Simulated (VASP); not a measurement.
# B3Pd in VASP: a series of runs, part 2 of 2

VASP 6.6.1. The steps go on from the part before.

## 4. Relaxation of cell and atoms, PBE

This run uses another cell than the first one, of 11.36 Å³/atom.

The input, INCAR:

```
SYSTEM = B3Pd
PREC     = Accurate       ! precision mode
ENCUT    = 500            ! plane-wave cutoff, eV
EDIFF    = 1E-7           ! SCF threshold, eV
ISMEAR   = 0              ! smearing method
SIGMA    = 0.2            ! smearing width, eV
LREAL    = .False.        ! projectors in reciprocal space
LASPH    = .True.         ! aspherical terms in the spheres
NELM     = 120            ! most SCF steps
ALGO     = Normal         ! electronic algorithm
ISIF     = 3              ! what is computed and relaxed
LWAVE    = .False.        ! write WAVECAR
LCHARG   = .False.        ! write CHGCAR
GGA      = PE             ! functional
IBRION   = 2              ! ionic algorithm
NSW      = 36             ! ionic steps
EDIFFG   = -0.08          ! ionic threshold
GGA_COMPAT= .False.      
NELMIN   = 4
```

The input, KPOINTS:

```
Automatic mesh
0
Gamma
  6 6 6
  0 0 0
```

The input, POSCAR:

```
B3Pd
1.0
    3.5687392700      0.0000000000      0.0000000000
    0.0000000000      3.5687392700      0.0000000000
    0.0000000000      0.0000000000      3.5687392700
B Pd
3 1
Direct
    0.5000000000      0.0000000000      0.0000000000
    0.0000000000      0.5000000000      0.0000000000
    0.0000000000      0.0000000000      0.5000000000
    0.5000000000      0.5000000000      0.5000000000
```

Potentials or basis: VASP PAW PBE potentials, release 64 (B, Pd).

Command:

```console
cat potpaw_PBE.64/B/POTCAR potpaw_PBE.64/Pd/POTCAR > POTCAR
mpirun -np 1 vasp_std > vasp.out
```

OUTCAR:

```text
SYSTEM = B3Pd
   PREC = Accurate
   ENCUT = 500
   EDIFF = 1E-7
   ISMEAR = 0
   LREAL = .False.
   LASPH = .True.
   NELM = 120
   ISIF = 3
   GGA = PE
   IBRION = 2
   NSW = 36
   EDIFFG = -0.08
   NELMIN = 4

 ion  position               nearest neighbor table
   1  0.500  0.000  0.000-   4 2.52   4 2.52   4 2.52   4 2.52
   2  0.000  0.500  0.000-   4 2.52   4 2.52   4 2.52   4 2.52
   3  0.000  0.000  0.500-   4 2.52   4 2.52   4 2.52   4 2.52
   4  0.500  0.500  0.500-   1 2.52   2 2.52   3 2.52   1 2.52   2 2.52   1 2.52   3 2.52   1 2.52
                             2 2.52   3 2.52   2 2.52   3 2.52

  LATTYP: Found a simple cubic cell.
 ALAT       =     3.5687392700

  Lattice vectors:

 A1 = (   3.5687392700,   0.0000000000,   0.0000000000)
 A2 = (   0.0000000000,   3.5687392700,   0.0000000000)
 A3 = (   0.0000000000,   0.0000000000,   3.5687392700)

Analysis of symmetry for initial positions (statically):
=====================================================================
 Subroutine PRICEL returns:
 Original cell was already a primitive cell.

 Routine SETGRP: Setting up the symmetry group for a
 simple cubic supercell.

 Subroutine GETGRP returns: Found 48 space group operations
 (whereof 48 operations were pure point group operations)
 out of a pool of 48 trial point group operations.

The static configuration has the point symmetry O_h .

Analysis of symmetry for dynamics (positions and initial velocities):
=====================================================================
 Subroutine PRICEL returns:
 Original cell was already a primitive cell.

 Routine SETGRP: Setting up the symmetry group for a
 simple cubic supercell.

 Subroutine GETGRP returns: Found 48 space group operations
 (whereof 48 operations were pure point group operations)
 out of a pool of 48 trial point group operations.

The dynamic configuration has the point symmetry O_h .

 Subroutine INISYM returns: Found 48 space group operations
 (whereof 48 operations are pure point group operations),
 and found     1 'primitive' translations

----------------------------------------------------------------------------------------

                                     Primitive cell

  volume of cell :      45.4511

  direct lattice vectors                    reciprocal lattice vectors
     3.568739270  0.000000000  0.000000000     0.280211000  0.000000000  0.000000000
     0.000000000  3.568739270  0.000000000     0.000000000  0.280211000  0.000000000
     0.000000000  0.000000000  3.568739270     0.000000000  0.000000000  0.280211000

  length of vectors
     3.568739270  3.568739270  3.568739270     0.280211000  0.280211000  0.280211000

  position of ions in fractional coordinates (direct lattice)
     0.500000000  0.000000000  0.000000000
     0.000000000  0.500000000  0.000000000
     0.000000000  0.000000000  0.500000000
     0.500000000  0.500000000  0.500000000

  ion indices of the primitive-cell ions
   primitive index   ion index
                 1           1
                 2           2
                 3           3
                 4           4

----------------------------------------------------------------------------------------

 KPOINTS: Automatic mesh

Automatic generation of k-mesh.
 Grid dimensions read from file:
 generate k-points for:    6    6    6

 Generating k-lattice:

  Cartesian coordinates                     Fractional coordinates (reciprocal lattice)
     0.046701833  0.000000000  0.000000000     0.166666667  0.000000000  0.000000000
     0.000000000  0.046701833  0.000000000     0.000000000  0.166666667  0.000000000
     0.000000000  0.000000000  0.046701833     0.000000000  0.000000000  0.166666667

  Length of vectors
     0.046701833  0.046701833  0.046701833

  Shift w.r.t. Gamma in fractional coordinates (k-lattice)
     0.000000000  0.000000000  0.000000000

 Subroutine IBZKPT returns following result:
 ===========================================

 Found     20 irreducible k-points:

 Following reciprocal coordinates:
            Coordinates               Weight
  0.000000  0.000000  0.000000      1.000000
  0.166667  0.000000  0.000000      6.000000
  0.333333  0.000000  0.000000      6.000000
  0.500000  0.000000  0.000000      3.000000
  0.166667  0.166667  0.000000     12.000000
  0.333333  0.166667  0.000000     24.000000
[... 12 lines left out ...]
  0.500000  0.500000  0.333333      6.000000
  0.500000  0.500000  0.500000      1.000000
   k-points           NKPTS =     20   k-points in BZ     NKDIM =     20   number of bands    NBANDS=     13
   number of dos      NEDOS =    301   number of ions     NIONS =      4
   total plane-waves  NPLWV =  21952
   dimension x,y,z NGX =    28 NGY =   28 NGZ =   28
   dimension x,y,z NGXF=    56 NGYF=   56 NGZF=   56
   ions per type =               3   1
   NGX,Y,Z   is equivalent  to a cutoff of  13.04, 13.04, 13.04 a.u.
   NGXF,Y,Z  is equivalent  to a cutoff of  26.09, 26.09, 26.09 a.u.
 SYSTEM =  B3Pd
   PREC   = accura    normal or accurate (medium, high low for compatibility)
   ISTART =      0    job   : 0-new  1-cont  2-samecut
   ICHARG =      2    charge: 1-file 2-atom 10-const
   ISPIN  =      1    spin polarized calculation?
   LNONCOLLINEAR =      F non collinear calculations
   LSORBIT =      F    spin-orbit coupling
   LASPH  =      T    aspherical Exc in radial PAW
   ENCUT  =  500.0 eV  36.75 Ry    6.06 a.u.   6.51  6.51  6.51*2*pi/ulx,y,z
   NELM   =    120;   NELMIN=  4; NELMDL= -5     # of ELM steps
   EDIFF  = 0.1E-06   stopping-criterion for ELM
   LREAL  =      F    real-space projection
   EDIFFG = -.8E-01   stopping-criterion for IOM
   NSW    =     36    number of steps for IOM
   IBRION =      2    ionic relax: 0-MD 1-quasi-New 2-CG
   NFREE  =      1    steps in history (QN), initial steepest desc. (CG)
   ISIF   =      3    stress and relaxation
   ISYM   =      2    0-nonsym 1-usesym 2-fastsym
   POTIM  = 0.5000    time-step for ionic-motion
   TEBEG  =    0.0;   TEEND  =   0.0 temperature during run
   PSTRESS=    0.0 pullay stress
   NELECT =      19.0000    total number of electrons
   NUPDOWN=      -1.0000    fix difference up-down
   EMIN   =  10.00;   EMAX   =-10.00  energy-range for DOS
   EFERMI =   0.00;   METHOD = LEGACY
   ISMEAR =     0;   SIGMA  =   0.20  broadening in eV -4-tet -1-fermi 0-gaus
   EFERMI_NEDOS =   21; number of points for ismear=-14 and -15
   IALGO  =     38    algorithm
   IMIX   =      4    mixing-type and parameters
     AMIX     =   0.40;   BMIX     =  1.00
     AMIX_MAG =   1.60;   BMIX_MAG =  1.00
  volume/ion in A,a.u.               =      11.36        76.68
  Fermi-wavevector in a.u.,A,eV,Ry     =   1.224084  2.313183 20.386719  1.498382
  Thomas-Fermi vector in A             =   2.359171
   LORBIT       =      0    0 simple, 1 ext, 2 COOP (PROOUT), +10 PAW based schemes
   GGA     = PE    functional components
   LHFCALC =     F    Hartree Fock is set to
   AEXX    =    0.0000 exact exchange contribution
   IVDW    =     0    specifies the selected vdW correction
   LEPSILON=     F    determine dielectric tensor
   LRPA    =     F    only Hartree local field effects (RPA)
 conjugate gradient relaxation of ions
 non-spin polarized calculation
 Gauss-broadening in eV      SIGMA  =   0.20
  energy-cutoff  :      500.00
  volume of cell :       45.45
 maximum number of plane-waves:      1189
 NGX is ok and might be reduce to    28

--------------------------------------- Ionic step        1  -------------------------------------------

 number of electron      18.9999996 magnetization

 Free energy of the ion-electron system (eV)
  ---------------------------------------------------
  ext. energy  EPLUGINS =         0.00000000
  ---------------------------------------------------
  free energy    TOTEN  =       -18.76354016 eV

  energy without entropy =      -18.72492715  energy(sigma->0) =      -18.74423366

 E-fermi :   6.5658     XC(G=0): -11.5906

 val. band max:        6.4063479126   @ k =   0.3333   0.1667   0.0000
 cond. band min:       6.6039201417   @ k =   0.5000   0.3333   0.3333
 fundamental gap:      0.1975722291
 Fermi energy:         6.5657752276

 k-point     1 :       0.0000    0.0000    0.0000
  band No.  band energies     occupation
      1      -5.4988      2.00000
      2       1.1463      2.00000
      3       1.1463      2.00000
      4       3.3290      2.00000
      5       3.3290      2.00000
      6       3.3290      2.00000
      7       3.6358      2.00000
      8       3.6358      2.00000
      9       3.6358      2.00000
     10       7.5210      0.00000
     11       7.5210      0.00000
     12       9.8076      0.00000
     13       9.8076      0.00000
[... 375 lines left out ...]
  energy  without entropy=      -19.7808450143  energy(sigma->0) =      -19.80466667

--------------------------------------- Ionic step        3  -------------------------------------------

 number of electron      19.0000003 magnetization

 Free energy of the ion-electron system (eV)
  ---------------------------------------------------
  ext. energy  EPLUGINS =         0.00000000
  ---------------------------------------------------
  free energy    TOTEN  =       -19.93048112 eV

  energy without entropy =      -19.88398106  energy(sigma->0) =      -19.90723109

 E-fermi :  10.3555     XC(G=0): -12.7782

 val. band max:       10.3432339514   @ k =   0.5000   0.5000   0.3333
 cond. band min:      10.3649680982   @ k =   0.3333   0.1667   0.0000
 fundamental gap:      0.0217341468
 Fermi energy:        10.3554896061

 k-point     1 :       0.0000    0.0000    0.0000
  band No.  band energies     occupation
      1      -4.6329      2.00000
      2       2.7426      2.00000
      3       2.7426      2.00000
      4       5.5342      2.00000
      5       5.5342      2.00000
      6       5.5342      2.00000
      7       5.7236      2.00000
      8       5.7236      2.00000
      9       5.7236      2.00000
     10      12.3919      0.00000
     11      12.3919      0.00000
     12      13.2351      0.00000
     13      13.2351      0.00000
[... 333 lines left out ...]
  FREE ENERGIE OF THE ION-ELECTRON SYSTEM (eV)
  ---------------------------------------------------
  free  energy   TOTEN  =       -19.9304811248 eV

  energy  without entropy=      -19.8839810636  energy(sigma->0) =      -19.90723109

 reached required accuracy - stopping structural energy minimisation
```

Run time: 60 s. Hardware: 1 thread of Intel Xeon 8259CL, shared host; peak memory 0.17 GiB.

What came out:

```
Free energy                           : -19.9305 eV
Relaxed volume                        : 8.84 Å³/atom
Relaxed cell                          : a = 3.283 Å, b = 3.283 Å, c = 3.283 Å, α = 90.00°, β = 90.00°, γ = 90.00°
Space group after relaxing (to 0.1 Å) : Pm-3m (No. 221)
Energy gained by relaxing             : 291.7 meV/atom
Ionic steps                           : 3
Pressure after relaxing               : 0.2 GPa
Band gap on the k mesh                : zero (an odd number of electrons rules out a gap without spin polarisation)
```

Step by step:
```tsv
step	energy change (eV)	largest force (eV/Å)	pressure (GPa)	volume (Å³)
1	0.0000	0.0000	-29.11	45.45
2	-1.0649	0.0000	15.58	33.18
3	-1.1669	0.0000	0.16	35.37
```

Final structure:
```cif
data_structure
_symmetry_space_group_name_H-M 'P 1'
_symmetry_Int_Tables_number 1
_cell_length_a 3.2826
_cell_length_b 3.2826
_cell_length_c 3.2826
_cell_angle_alpha 90.000
_cell_angle_beta 90.000
_cell_angle_gamma 90.000
_cell_volume 35.37
loop_
_atom_site_label
_atom_site_type_symbol
_atom_site_fract_x
_atom_site_fract_y
_atom_site_fract_z
_atom_site_occupancy
B1 B 0.50000 0.00000 0.00000 1
B2 B 0.00000 0.50000 0.00000 1
B3 B 0.00000 0.00000 0.50000 1
Pd1 Pd 0.50000 0.50000 0.50000 1
```

Levels at points of the mesh, in eV from the Fermi level:
```tsv
k point	band 7	band 8	band 9	band 10	band 11	band 12
(0.00, 0.00, 0.00)	-4.63	-4.63	-4.63	2.04	2.04	2.88
(0.50, 0.00, 0.00)	-4.06	-0.47	-0.47	-0.44	0.83	0.83
(0.50, 0.50, 0.00)	-4.19	-2.93	-2.89	0.38	2.81	2.81
(0.50, 0.50, 0.50)	-6.10	-4.00	-4.00	-0.03	-0.03	-0.03
```

Caveat: the volume moved by over 15 % at a fixed basis, so the end points are rough; an odd number of electrons without spin polarisation forces a metal; a magnetic or distorted state may lie lower.

## 5. Overview

```tsv
task	cell	gap on the mesh (eV)	pressure (GPa)	relaxed volume (Å³/atom)
relaxation of cell and atoms	relaxed from a = 3.311 Å, 4 atoms, atomic positions A	none	0.0	8.85
single point	a = 4.071, b = 4.071, c = 4.071 Å, 4 atoms, atomic positions B	none	-0.1	-
relaxation of cell and atoms	relaxed from a = 3.569 Å, 4 atoms, atomic positions A	none	0.2	8.84
```

Alike in all rows: level PBE; potentials or basis VASP PAW PBE potentials, release 64 (B, Pd); no spin polarisation; k mesh 6 × 6 × 6; cutoff (eV) 500; smearing gaussian 0.2 eV.

Caveats: an odd number of electrons without spin polarisation forces a metal; a magnetic or distorted state may lie lower; the volume moved by over 15 % at a fixed basis, so the end points are rough (at least some runs).

Total energies depend on the potentials used, so only differences within one code and one set of settings carry meaning.

The gap in the log of VASP goes by the Fermi energy; the results here count the filled bands.